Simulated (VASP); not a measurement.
A run of VASP 6.6.1 is set up as follows.

INCAR

```
SYSTEM = La
ALGO = Normal ; EDIFF = 1E-6
ENCUT = 520 ; GGA = CA
ISIF = 2 ; ISMEAR = 1
LASPH = .True. ; LCHARG = .False.
LREAL = .False. ; LWAVE = .False.
NBANDS = 30 ; NELM = 60
PREC = Accurate ; SIGMA = 0.2
```

Contents of KPOINTS:

```
k-points
0
Gamma
  10 10 3
  0 0 0
```

File POSCAR:

```
La
1.0
    3.5996230182      0.0000000000      0.0000000000
   -1.7998115091      3.1173649778      0.0000000000
    0.0000000000      0.0000000000     11.5524372057
La
4
Direct
    0.0000000000      1.0000000000      0.0000000000
    1.0000000000      1.0000000000      0.5000000000
    0.3333333333      0.6666666667      0.7500000000
    0.6666666667      0.3333333333      0.2500000000
```

Potentials or basis: VASP PAW LDA potentials, release 64 (La).

Command:

```bash
$ cat potpaw_LDA.64/La/POTCAR > POTCAR
$ mpirun -np 1 vasp_std > vasp.out
```

(1) Estimate the band gap on the k mesh.

(2) What does it give for the pressure?

## Answers

(1) zero (bands 22 and 23 overlap by 1.11 eV).

(2) -0.2 GPa.

Caveat: spin-orbit coupling is left out, which moves the levels of the heavy elements.

The LDA single point behind this (4 atoms in its input) took 3.1 min (wall time) on one MPI rank of Intel Xeon 8259CL. The host was shared, so the time is rough.
